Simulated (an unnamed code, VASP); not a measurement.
## VMo3Se8: VASP beside the unnamed code

```
V Mo Se
1.0
     3.59347    0.00000    0.00000
    -1.79673    3.11203    0.00000
     0.00000    0.00000   26.27996
V Mo Se
1 3 8
Direct
  0.00000 0.00000 0.50000
  0.00000 0.00000 0.75000
  0.00000 0.00000 0.00000
  0.00000 0.00000 0.25000
  0.33333 0.66667 0.81250
  0.33333 0.66667 0.06250
  0.33333 0.66667 0.31250
  0.33333 0.66667 0.56250
  0.66667 0.33333 0.93750
  0.66667 0.33333 0.18750
  0.66667 0.33333 0.43750
  0.66667 0.33333 0.68750
```

Alike in both runs: task single point; functional PBE; k mesh 6 × 6 × 1; occupations gaussian, width 0.1 eV; collinear spin.

```csv
,VASP,unnamed code
version,VASP 6.6.1,unnamed code
potentials or method,"VASP PAW PBE potentials, release 64 (V_sv, Mo_sv, Se)","scalar-relativistic, plane waves, PAW"
plane-wave cutoff (eV),520,420
valence electrons in the cell,103,183
```

```csv
,VASP,unnamed code,unnamed code less VASP
gap on the k mesh at the Fermi level (eV),none,none,-
pressure (GPa),-9.1,-9.2,-0.10
"traceless stress, the component that is largest in VASP (GPa)",2.37,2.37,-0.005
rms of the force components (eV/Å),0.466,0.474,+0.0075
net moment per atom (μB),0.10,0.10,0.000
size of the moment on the site where the two differ most (μB),1.43,1.38,-0.049
```

Site moments also hang on the region over which each program counts them. Atom by atom the forces differ by 0.008 eV/Å (rms over components). A gap of «none» marks a metal or a gap that the smearing closes. VASP's potentials hold 103 valence electrons a cell and the unnamed code's 183, so a difference there can come from the potentials and not from the codes.

Cost of the runs:

- unnamed code: 72 s of wall time on 4 threads of an Intel Xeon at 2.5 GHz (Skylake/Cascade Lake), started by `dft run input.yaml --threads 4 --pin off --max-ram 8192MiB --backend cpu --events-out ev --progress --plain --runs-dir out`.

Each time is that of a single run on a shared host, so it is rough. A time includes anything else that the run computed. The unnamed code was a development build. These times show the scale of the cost.
